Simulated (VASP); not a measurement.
Write the native input for VASP 6.6.1 that does the following.

| Quantity | Value |
| --- | --- |
| Task | single point |
| Functional | PBE |
| Potentials or basis | VASP PAW PBE potentials, release 64 (Pt) |
| Cutoff | 400 eV |
| k mesh | 14 × 10 × 1 |
| Occupations | fermi-dirac, width 0.1 eV |
| Spin | no spin polarisation |
| Dipole correction | yes |
| Electric field (eV/Å) | -0.1 eV/Å |
| Further INCAR settings | ALGO = Normal; EDIFF = 1e-06; NBANDS = 28; NELMDL = -8; EFIELD = -0.1 |

The structure of Pt lies in POSCAR:

```
Pt
1.0
    2.8085470212      0.0000000000      0.0000000000
    0.0000000000      3.9718852880      0.0000000000
    0.0000000000      0.0000000000     20.2128000000
Pt
4
Direct
    0.2500000000      0.2500000000      0.4017969771
    0.7500000000      0.7500000000      0.4591172155
    0.2500000000      0.2500000000      0.5408827829
    0.7500000000      0.7500000000      0.5982030241
```

The input as run:

INCAR

```
SYSTEM = Pt
ALGO = Normal
DIPOL = 0.5 0.5 0.500
EDIFF = 1E-6
EFIELD = -0.1
ENCUT = 400
GGA = PE
GGA_COMPAT = .FALSE.
IDIPOL = 3
ISIF = 2
ISMEAR = -1
LASPH = .TRUE.
LCHARG = .FALSE.
LDIPOL = .TRUE.
LREAL = .FALSE.
LWAVE = .FALSE.
NBANDS = 28
NELM = 120
NELMDL = -8
PREC = Accurate
SIGMA = 0.1
```

KPOINTS

```
k-points
0
G
  14 10 1
  0 0 0
```

Potentials or basis: VASP PAW PBE potentials, release 64 (Pt).

Run with:

```bash
$ cat potpaw_PBE.64/Pt/POTCAR > POTCAR
$ mpirun -np 1 vasp_std > vasp.out
```

It gave:

```json
{
  "Largest force": "0.030 eV/Å",
  "Band gap on the k mesh": "zero (bands 20 and 21 overlap by 0.47 eV)"
}
```

Caveat: spin-orbit coupling is left out, which moves the levels of the heavy elements.

Run time: 11 min on 1 thread of Intel Xeon 8259CL (shared host), peak memory 0.34 GiB.
